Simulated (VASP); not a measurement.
# Rh (Fm-3m) in VASP: notebook

The runs below take Rh through single point, with r2SCAN.

All numbers are computed with VASP 6.6.1; they aren't measurements. Logs are shortened: lines on timing, memory, paths and dates and some standing lists are left out, and cuts for length are marked.

### 1 The cell of the first run

The structure is cubic, space group Fm-3m (No. 225). Conventional cell: a = 3.800 Å, b = 3.800 Å, c = 3.800 Å, α = 90.00°, β = 90.00°, γ = 90.00°. Within 3.5 Å of Rh (site symmetry m-3m) lie 12 Rh at 2.69 Å.

### 2 Single point, r2SCAN, collinear spin, ferromagnetic start

POSCAR reads:

```
Rh
1.0
    0.0000000000      1.9001492147      1.9001492147
    1.9001492147      0.0000000000      1.9001492147
    1.9001492147      1.9001492147      0.0000000000
Rh
1
Direct
    0.0000000000      0.0000000000      0.0000000000
```

INCAR.step1 reads:

```
SYSTEM = Rh
PREC = Accurate ; ENCUT = 550
ISMEAR = -1 ; SIGMA = 0.1
LREAL = .False. ; LASPH = .True.
NELM = 200 ; ISPIN = 2
MAGMOM = 1 ; LMAXMIX = 4
NBANDS = 18 ; GGA = PE
ALGO = Normal ; EDIFF = 1E-5
LWAVE = .True. ; LCHARG = .False.
GGA_COMPAT = .False.
```

INCAR.step2 reads:

```
SYSTEM = Rh
PREC = Accurate ; ENCUT = 550
EDIFF = 1E-6 ; ISMEAR = -1
SIGMA = 0.1 ; LREAL = .False.
LASPH = .True. ; NELM = 200
ALGO = Normal ; ISIF = 2
LWAVE = .False. ; LCHARG = .False.
ISPIN = 2 ; MAGMOM = 1
LORBIT = 11 ; LMAXMIX = 4
METAGGA = R2SCAN ; LMIXTAU = .True.
NBANDS = 18 ; ISTART = 1
GGA_COMPAT = .False.
```

KPOINTS reads:

```
regular mesh
0
Gamma
  7 7 7
  0 0 0
```

Potentials or basis: VASP PAW PBE potentials, release 64 (Rh_pv).

Launch:

```console
$ cat potpaw_PBE.64/Rh_pv/POTCAR > POTCAR
$ cp INCAR.step1 INCAR
$ mpirun -np 1 vasp_std > vasp.out
$ cp INCAR.step2 INCAR
$ mpirun -np 1 vasp_std > vasp.out
```

OUTCAR:

```text
SYSTEM = Rh
   PREC = Accurate
   ENCUT = 550
   EDIFF = 1E-6
   ISMEAR = -1
   LREAL = .False.
   LASPH = .True.
   NELM = 200
   ISIF = 2
   ISPIN = 2
   LORBIT = 11
   METAGGA = R2SCAN
   ISTART = 1

 ion  position               nearest neighbor table
   1  0.000  0.000  0.000-

  LATTYP: Found a face centered cubic cell.
 ALAT       =     3.8002984294

  Lattice vectors:

 A1 = (   0.0000000000,   1.9001492147,   1.9001492147)
 A2 = (   1.9001492147,   0.0000000000,   1.9001492147)
 A3 = (   1.9001492147,   1.9001492147,   0.0000000000)

Analysis of symmetry for initial positions (statically):
=====================================================================
 Subroutine PRICEL returns:
 Original cell was already a primitive cell.

 Routine SETGRP: Setting up the symmetry group for a
 face centered cubic supercell.

 Subroutine GETGRP returns: Found 48 space group operations
 (whereof 48 operations were pure point group operations)
 out of a pool of 48 trial point group operations.

The static configuration has the point symmetry O_h .

Analysis of symmetry for dynamics (positions and initial velocities):
=====================================================================
 Subroutine PRICEL returns:
 Original cell was already a primitive cell.

 Routine SETGRP: Setting up the symmetry group for a
 face centered cubic supercell.

 Subroutine GETGRP returns: Found 48 space group operations
 (whereof 48 operations were pure point group operations)
 out of a pool of 48 trial point group operations.

The dynamic configuration has the point symmetry O_h .

Analysis of structural, dynamic, and magnetic symmetry:
=====================================================================
 Subroutine PRICEL returns:
 Original cell was already a primitive cell.

 Routine SETGRP: Setting up the symmetry group for a
 face centered cubic supercell.

 Subroutine GETGRP returns: Found 48 space group operations
 (whereof 48 operations were pure point group operations)
 out of a pool of 48 trial point group operations.

The overall configuration has the point symmetry O_h .

 Subroutine INISYM returns: Found 48 space group operations
 (whereof 48 operations are pure point group operations),
 and found     1 'primitive' translations

----------------------------------------------------------------------------------------

                                     Primitive cell

  volume of cell :      13.7212

  direct lattice vectors                    reciprocal lattice vectors
     0.000000000  1.900149215  1.900149215    -0.263137230  0.263137230  0.263137230
     1.900149215  0.000000000  1.900149215     0.263137230 -0.263137230  0.263137230
     1.900149215  1.900149215  0.000000000     0.263137230  0.263137230 -0.263137230

  length of vectors
     2.687216790  2.687216790  2.687216790     0.455767051  0.455767051  0.455767051

  position of ions in fractional coordinates (direct lattice)
     0.000000000  0.000000000  0.000000000

  ion indices of the primitive-cell ions
   primitive index   ion index
                 1           1

----------------------------------------------------------------------------------------

 KPOINTS: regular mesh

Automatic generation of k-mesh.
 Grid dimensions read from file:
 generate k-points for:    7    7    7

 Generating k-lattice:

  Cartesian coordinates                     Fractional coordinates (reciprocal lattice)
    -0.037591033  0.037591033  0.037591033     0.142857143  0.000000000  0.000000000
     0.037591033 -0.037591033  0.037591033     0.000000000  0.142857143  0.000000000
     0.037591033  0.037591033 -0.037591033     0.000000000  0.000000000  0.142857143

  Length of vectors
     0.065109579  0.065109579  0.065109579

  Shift w.r.t. Gamma in fractional coordinates (k-lattice)
     0.000000000  0.000000000  0.000000000

 Subroutine IBZKPT returns following result:
 ===========================================

 Found     20 irreducible k-points:

 Following reciprocal coordinates:
            Coordinates               Weight
  0.000000  0.000000  0.000000      1.000000
  0.142857  0.000000  0.000000      8.000000
  0.285714  0.000000  0.000000      8.000000
  0.428571  0.000000  0.000000      8.000000
  0.142857  0.142857  0.000000      6.000000
  0.285714  0.142857  0.000000     24.000000
[... 12 lines left out ...]
 -0.428571  0.428571  0.142857     24.000000
 -0.285714  0.428571  0.142857     24.000000
   k-points           NKPTS =     20   k-points in BZ     NKDIM =     20   number of bands    NBANDS=     18
   number of dos      NEDOS =    301   number of ions     NIONS =      1
   total plane-waves  NPLWV =  13824
   dimension x,y,z NGX =    24 NGY =   24 NGZ =   24
   dimension x,y,z NGXF=    48 NGYF=   48 NGZF=   48
   ions per type =               1
   NGX,Y,Z   is equivalent  to a cutoff of  14.85, 14.85, 14.85 a.u.
   NGXF,Y,Z  is equivalent  to a cutoff of  29.70, 29.70, 29.70 a.u.
 SYSTEM =  Rh
   PREC   = accura    normal or accurate (medium, high low for compatibility)
   ISTART =      1    job   : 0-new  1-cont  2-samecut
   ICHARG =      0    charge: 1-file 2-atom 10-const
   ISPIN  =      2    spin polarized calculation?
   LNONCOLLINEAR =      F non collinear calculations
   LSORBIT =      F    spin-orbit coupling
   LASPH  =      T    aspherical Exc in radial PAW
   ENCUT  =  550.0 eV  40.42 Ry    6.36 a.u.   5.14  5.14  5.14*2*pi/ulx,y,z
   NELM   =    200;   NELMIN=  2; NELMDL=  0     # of ELM steps
   EDIFF  = 0.1E-05   stopping-criterion for ELM
   LREAL  =      F    real-space projection
   EDIFFG = 0.1E-04   stopping-criterion for IOM
   NSW    =      0    number of steps for IOM
   IBRION =     -1    ionic relax: 0-MD 1-quasi-New 2-CG
   NFREE  =      0    steps in history (QN), initial steepest desc. (CG)
   ISIF   =      2    stress and relaxation
   ISYM   =      2    0-nonsym 1-usesym 2-fastsym
   POTIM  = 0.5000    time-step for ionic-motion
   TEBEG  =    0.0;   TEEND  =   0.0 temperature during run
   PSTRESS=    0.0 pullay stress
   NELECT =      15.0000    total number of electrons
   NUPDOWN=      -1.0000    fix difference up-down
   EMIN   =  10.00;   EMAX   =-10.00  energy-range for DOS
   EFERMI =   0.00;   METHOD = LEGACY
   ISMEAR =    -1;   SIGMA  =   0.10  broadening in eV -4-tet -1-fermi 0-gaus
   EFERMI_NEDOS =   21; number of points for ismear=-14 and -15
   IALGO  =     38    algorithm
   IMIX   =      4    mixing-type and parameters
     AMIX     =   0.40;   BMIX     =  1.00
     AMIX_MAG =   1.60;   BMIX_MAG =  1.00
  volume/ion in A,a.u.               =      13.72        92.60
  Fermi-wavevector in a.u.,A,eV,Ry     =   1.686453  3.186934 38.696647  2.844123
  Thomas-Fermi vector in A             =   2.769115
   LORBIT       =     11    0 simple, 1 ext, 2 COOP (PROOUT), +10 PAW based schemes
   METAGGA = R2SCAN    functional components
   LHFCALC =     F    Hartree Fock is set to
   AEXX    =    0.0000 exact exchange contribution
   IVDW    =     0    specifies the selected vdW correction
   LEPSILON=     F    determine dielectric tensor
   LRPA    =     F    only Hartree local field effects (RPA)
 spin polarized calculation
  energy-cutoff  :      550.00
  volume of cell :       13.72
 maximum number of plane-waves:       411
 NGX is ok and might be reduce to    24

 number of electron      15.0000002 magnetization      -0.0000008

 number of electron      15.0000002 magnetization       0.0000001

 Free energy of the ion-electron system (eV)
  ---------------------------------------------------
  ext. energy  EPLUGINS =         0.00000000
  ---------------------------------------------------
  free energy    TOTEN  =       -24.21788257 eV

  energy without entropy =      -24.18892304  energy(sigma->0) =      -24.20340280

 E-fermi :  11.8018     XC(G=0): -15.2116

 val. band max:       11.7791677352   @ k =  -0.4286   0.4286   0.0000
 cond. band min:      11.9064361234   @ k =   0.4286   0.0000   0.0000
 fundamental gap:      0.1272683883
 Fermi energy:        11.8018110418

 spin component 1

 k-point     1 :       0.0000    0.0000    0.0000
  band No.  band energies     occupation
      1     -36.0085      1.00000
      2     -36.0085      1.00000
      3     -36.0085      1.00000
      4       3.5829      1.00000
      5       8.5964      1.00000
      6       8.5964      1.00000
[... 10 lines left out ...]
     17      45.5974      0.00000
     18      45.5974      0.00000

 k-point     2 :       0.1429    0.0000    0.0000
  band No.  band energies     occupation
      1     -36.1623      1.00000
      2     -36.0293      1.00000
      3     -36.0293      1.00000
      4       4.3892      1.00000
      5       8.3042      1.00000
      6       8.8688      1.00000
[... 10 lines left out ...]
     17      43.1519      0.00000
     18      45.5836      0.00000

 k-point     3 :       0.2857    0.0000    0.0000
  band No.  band energies     occupation
      1     -36.5000      1.00000
      2     -36.0756      1.00000
      3     -36.0756      1.00000
      4       5.5824      1.00000
      5       8.8832      1.00000
      6       8.8832      1.00000
[... 10 lines left out ...]
     17      39.5070      0.00000
     18      51.1040      0.00000

 k-point     4 :       0.4286    0.0000    0.0000
  band No.  band energies     occupation
      1     -36.7633      1.00000
      2     -36.1125      1.00000
      3     -36.1125      1.00000
      4       5.4741      1.00000
      5       8.5374      1.00000
      6       8.5374      1.00000
[... 290 lines left out ...]
      3     -36.1946      1.00000
      4       6.8291      1.00000
      5       7.3800      1.00000
      6       8.4699      1.00000
[... 10 lines left out ...]
     17      46.7787      0.00000
     18      49.3098      0.00000

 k-point    19 :      -0.4286    0.4286    0.1429
  band No.  band energies     occupation
      1     -36.6591      1.00000
      2     -36.3708      1.00000
      3     -36.2801      1.00000
      4       6.1026      1.00000
      5       6.4290      1.00000
      6       9.6273      1.00000
[... 10 lines left out ...]
     17      48.7910      0.00000
     18      49.0448      0.00000

 k-point    20 :      -0.2857    0.4286    0.1429
  band No.  band energies     occupation
      1     -36.5614      1.00000
      2     -36.5132      1.00000
      3     -36.2673      1.00000
      4       6.5701      1.00000
      5       7.3255      1.00000
      6       8.4696      1.00000
[... 10 lines left out ...]
     17      46.7210      0.00000
     18      50.0732      0.00000
 Fermi energy:        11.8018110418

 spin component 2

 k-point     1 :       0.0000    0.0000    0.0000
  band No.  band energies     occupation
      1     -36.0085      1.00000
      2     -36.0085      1.00000
      3     -36.0085      1.00000
      4       3.5829      1.00000
      5       8.5964      1.00000
      6       8.5964      1.00000
[... 10 lines left out ...]
     17      45.5974      0.00000
     18      45.5974      0.00000

 k-point     2 :       0.1429    0.0000    0.0000
  band No.  band energies     occupation
      1     -36.1623      1.00000
      2     -36.0293      1.00000
      3     -36.0293      1.00000
      4       4.3892      1.00000
      5       8.3042      1.00000
      6       8.8688      1.00000
[... 10 lines left out ...]
     17      43.1519      0.00000
     18      45.5836      0.00000

 k-point     3 :       0.2857    0.0000    0.0000
  band No.  band energies     occupation
      1     -36.5000      1.00000
      2     -36.0756      1.00000
      3     -36.0756      1.00000
      4       5.5824      1.00000
      5       8.8832      1.00000
      6       8.8832      1.00000
[... 10 lines left out ...]
     17      39.5070      0.00000
     18      51.1040      0.00000

 k-point     4 :       0.4286    0.0000    0.0000
  band No.  band energies     occupation
      1     -36.7633      1.00000
      2     -36.1125      1.00000
      3     -36.1125      1.00000
      4       5.4741      1.00000
      5       8.5374      1.00000
      6       8.5374      1.00000
[... 291 lines left out ...]
      4       6.8291      1.00000
      5       7.3800      1.00000
      6       8.4699      1.00000
[... 10 lines left out ...]
     17      46.7787      0.00000
     18      49.3098      0.00000

 k-point    19 :      -0.4286    0.4286    0.1429
  band No.  band energies     occupation
      1     -36.6591      1.00000
      2     -36.3708      1.00000
      3     -36.2801      1.00000
      4       6.1026      1.00000
      5       6.4290      1.00000
      6       9.6273      1.00000
[... 10 lines left out ...]
     17      48.7910      0.00000
     18      49.0448      0.00000

 k-point    20 :      -0.2857    0.4286    0.1429
  band No.  band energies     occupation
      1     -36.5614      1.00000
      2     -36.5132      1.00000
      3     -36.2673      1.00000
      4       6.5701      1.00000
      5       7.3255      1.00000
      6       8.4696      1.00000
[... 10 lines left out ...]
     17      46.7210      0.00000
     18      50.0732      0.00000

------------------------ aborting loop because EDIFF is reached ----------------------------------------

  FORCE on cell =-STRESS in cart. coord.  units (eV):
  Direction    XX          YY          ZZ          XY          YZ          ZX
  --------------------------------------------------------------------------------------
  -------------------------------------------------------------------------------------
  Total        0.0254620      0.0254620      0.0254620      0.0000000      0.0000000      0.0000000
  in kB        2.9730986      2.9730986      2.9730986      0.0000000      0.0000000      0.0000000
  external PRESSURE =       2.9730986 kB  Pullay stress =       0.0000000 kB

 VOLUME and BASIS-vectors are now :
 -----------------------------------------------------------------------------
  energy-cutoff  :      550.00
  volume of cell :       13.72
      direct lattice vectors                 reciprocal lattice vectors
     0.000000000  1.900149215  1.900149215    -0.263137230  0.263137230  0.263137230
     1.900149215  0.000000000  1.900149215     0.263137230 -0.263137230  0.263137230
     1.900149215  1.900149215  0.000000000     0.263137230  0.263137230 -0.263137230

 POSITION                                       TOTAL-FORCE (eV/Angst)
 -----------------------------------------------------------------------------------
      0.00000      0.00000      0.00000         0.000000     -0.000000     -0.000000
 -----------------------------------------------------------------------------------
    total drift:                               -0.000000     -0.000000     -0.000000

  FREE ENERGIE OF THE ION-ELECTRON SYSTEM (eV)
  ---------------------------------------------------
  free  energy   TOTEN  =       -24.2178825656 eV

  energy  without entropy=      -24.1889230407  energy(sigma->0) =      -24.20340280

 total charge

# of ion       s       p       d       tot
------------------------------------------
    1        0.428   6.296   7.103  13.827

 magnetization (x)

# of ion       s       p       d       tot
------------------------------------------
    1        0.000  -0.000   0.000   0.000
```

It took 35 s on 1 thread of Intel Xeon 8481C, shared host; peak memory 0.16 GiB.

Results:

| Quantity | Value |
| --- | --- |
| Free energy | -24.2179 eV |
| Pressure | 0.3 GPa |
| Net moment | 0.00 μB per cell |
| Valence electrons inside the program's atomic spheres | Rh 13.83 |

Caveat: the k points lie up to 0.41 Å⁻¹ apart; an empty level that is flat over the whole mesh can mark a ghost state of the potentials, or a narrow d or f band; the PAW data sets were made with another functional, which shifts forces and pressure a little.

### 3 Single point, r2SCAN

POSCAR reads:

```
Rh
1.0
    0.0000000000      1.9008071574      1.9008071574
    1.9008071574      0.0000000000      1.9008071574
    1.9008071574      1.9008071574      0.0000000000
Rh
1
Direct
    0.0000000000      0.0000000000      0.0000000000
```

INCAR.step1 reads:

```
SYSTEM = Rh
ALGO = Normal
EDIFF = 1E-5
ENCUT = 680
GGA = PE
GGA_COMPAT = .False.
ISMEAR = -1
LASPH = .True.
LCHARG = .False.
LREAL = .False.
LWAVE = .True.
NBANDS = 14
NELM = 120
PREC = Accurate
SIGMA = 0.1
```

INCAR.step2 reads:

```
SYSTEM = Rh
ALGO = Normal
EDIFF = 1E-6
ENCUT = 680
GGA_COMPAT = .False.
ISIF = 2
ISMEAR = -1
ISTART = 1
LASPH = .True.
LCHARG = .True.
LELF = .True.
LMIXTAU = .True.
LREAL = .False.
LVHAR = .True.
LWAVE = .False.
METAGGA = R2SCAN
NBANDS = 14
NELM = 120
PREC = Accurate
SIGMA = 0.1
```

KPOINTS reads:

```
k-points
0
Gamma
  23 23 23
  0 0 0
```

Potentials or basis: VASP PAW PBE potentials, release 64 (Rh_sv_GW).

Launch:

```console
$ cat potpaw_PBE.64/Rh_sv_GW/POTCAR > POTCAR
$ cp INCAR.step1 INCAR
$ mpirun -np 1 vasp_std > vasp.out
$ cp INCAR.step2 INCAR
$ mpirun -np 1 vasp_std > vasp.out
```

It took 6.4 min on 1 thread of Intel Xeon Platinum 8259CL at 2.50GHz (Skylake/Cascade Lake), shared host; peak memory 0.26 GiB.

It converged, with:

| Item | Value |
| --- | --- |
| Free energy | -23.3069 eV |
| Pressure | 0.0 GPa |
| Band gap on the k mesh | zero (an odd number of electrons rules out a gap without spin polarisation) |

Levels at points of the mesh, in eV from the Fermi level:
| k point | band 4 | band 5 | band 6 | band 7 | band 8 | band 9 | band 10 | band 11 | band 12 | band 13 |
| --- | --- | --- | --- | --- | --- | --- | --- | --- | --- | --- |
| (0.00, 0.00, 0.00) | -47.79 | -8.15 | -3.16 | -3.16 | -3.16 | -1.06 | -1.06 | 16.47 | 22.13 | 22.13 |

Caveat: the PAW data sets were made with another functional, which shifts forces and pressure a little.

The gap in the log of VASP goes by the Fermi energy; the results here count the filled bands.